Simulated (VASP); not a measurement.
**CrAuI2: relaxation of cell and atoms with r2SCAN**

CrAuI2:

```
Cr I Au
1.0
     3.98964    0.00000    0.00000
    -1.99482    3.45513    0.00000
     0.00000   -2.30342    8.24659
Cr I Au
1 2 1
Cartesian
  1.9948 -1.1517 4.1233
  0.0000 0.0000 2.7684
  1.9948 1.1517 5.4782
  0.0000 0.0000 0.0000
```

* Program: VASP 6.6.1
* Task: relaxation of cell and atoms
* Functional: r2SCAN
* Potentials or basis: VASP PAW PBE potentials, release 64 (Cr_pv, I, Au)
* Cutoff: 600 eV
* k mesh: 5 × 5 × 5
* Occupations: fermi-dirac, width 0.1 eV
* Spin: no spin polarisation
* Dipole correction: no
* Further INCAR settings: ALGO = Normal; EDIFF = 1e-06; IBRION = 2; EDIFFG = -0.01; NSW = 60; ISIF = 3

| Property | Result |
| --- | --- |
| Relaxed volume | 27.36 Å³/atom |
| Relaxed cell | a = 3.909 Å, b = 3.909 Å, c = 8.573 Å, α = 103.18°, β = 90.00°, γ = 120.00° |
| Space group after relaxing (to 0.1 Å) | R-3m (No. 166) |
| Energy gained by relaxing | 28.2 meV/atom |
| Ionic steps | 7 |
| Pressure after relaxing | 0.0 GPa |
| Largest force after relaxing | 0.009 eV/Å |
| Band gap on the k mesh | zero (an odd number of electrons rules out a gap without spin polarisation) |

Forces on the atoms (eV/Å):
```
Cr   0.000  0.000  0.000
I    0.000  0.000  0.009
I    0.000  0.000 -0.009
Au   0.000  0.000  0.000
```

Step by step:
```tsv
step	energy change (eV)	largest force (eV/Å)	pressure (GPa)	volume (Å³)
1	0.0000	1.0033	-0.61	113.68
2	-0.0793	0.4963	-0.23	111.90
3	-0.0954	0.0643	0.30	110.65
4	-0.0956	0.1054	0.22	110.76
5	-0.1073	0.0339	-0.33	111.17
6	-0.1087	0.0069	-0.62	111.38
7	-0.1128	0.0091	0.00	109.45
```

Final structure:
```
Cr I Au
1.0
     3.90905    0.00000    0.00000
    -1.95452    3.38534    0.00000
     0.00000   -2.25689    8.27047
Cr I Au
1 2 1
Cartesian
  1.9545 -1.1284 4.1352
  0.0000 0.0000 2.6686
  1.9545 1.1284 5.6019
  0.0000 0.0000 0.0000
```

Levels at points of the mesh, in eV from the Fermi level:
| k point | band 16 | band 17 | band 18 | band 19 | band 20 | band 21 | band 22 |
| --- | --- | --- | --- | --- | --- | --- | --- |
| (0.00, 0.00, 0.00) | -2.73 | -1.73 | -0.54 | -0.54 | 0.68 | 1.88 | 1.88 |

Wall time 37 min on 1 thread of Intel Xeon 8259CL, on a shared host, peak memory 0.34 GiB.

Caveat: the k points lie up to 0.37 Å⁻¹ apart in the final cell, too coarse for converged energies and pressures of a metal; the PAW data sets were made with another functional, which shifts forces and pressure a little; spin-orbit coupling is left out, which moves the levels of the heavy elements; an odd number of electrons without spin polarisation forces a metal; a magnetic or distorted state may lie lower; the run has no spin polarisation; semilocal functionals often make such compounds metallic where correlation or magnetic order opens a gap, which also shifts bond lengths. Spin polarisation is off, so any magnetic state and its effect on volume and gap are missing.
